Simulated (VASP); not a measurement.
Set up this calculation in VASP 6.6.1, as the native input.

```
Task                   : single point
Functional             : LDA
Potentials or basis    : VASP PAW LDA potentials, release 64 (Hf_pv, B)
Cutoff                 : 500 eV
k mesh                 : 6 × 6 × 6
Occupations            : gaussian, width 0.1 eV
Spin                   : no spin polarisation
Dipole correction      : no
Further INCAR settings : ALGO = Normal; EDIFF = 1e-06; NBANDS = 15
```

The structure of HfB2 lies in POSCAR:

```
HfB2
1.0
    3.1326790800      0.0000000000      0.0000000000
   -1.5663395400      2.7129796700      0.0000000000
    0.0000000000      0.0000000000      3.4792139900
Hf B
1 2
Direct
    0.0000000000      0.0000000000      0.0000000000
    0.3333333300      0.6666666700      0.5000000000
    0.6666666700      0.3333333300      0.5000000000
```

One way to write it, as run:

INCAR

```
SYSTEM = HfB2
PREC = Accurate ; ENCUT = 500
EDIFF = 1E-6 ; ISMEAR = 0
SIGMA = 0.1 ; LREAL = .False.
LASPH = .True. ; NELM = 120
ALGO = Normal ; ISIF = 2
LWAVE = .False. ; LCHARG = .True.
GGA = CA ; LELF = .True.
LVHAR = .True. ; NBANDS = 15
GGA_COMPAT = .False.
```

KPOINTS

```
regular mesh
0
Gamma
  6 6 6
  0 0 0
```

Potentials or basis: VASP PAW LDA potentials, release 64 (Hf_pv, B).

Run with:

```bash
$ cat potpaw_LDA.64/Hf_pv/POTCAR potpaw_LDA.64/B/POTCAR > POTCAR
$ mpirun -np 1 vasp_std > vasp.out
```

Results of the run:

| Quantity | Value |
| --- | --- |
| Pressure | -8.3 GPa |
| Band gap on the k mesh | zero (bands 8 and 9 overlap by 1.16 eV) |

Caveat: the k points lie up to 0.39 Å⁻¹ apart, too coarse for converged energies and pressures of a metal; spin-orbit coupling is left out, which moves the levels of the heavy elements.

Run time: 8.6 s on 1 thread of Intel(R) Xeon(R) Processor (Emerald Rapids), with other jobs on the host, peak memory 0.14 GiB.
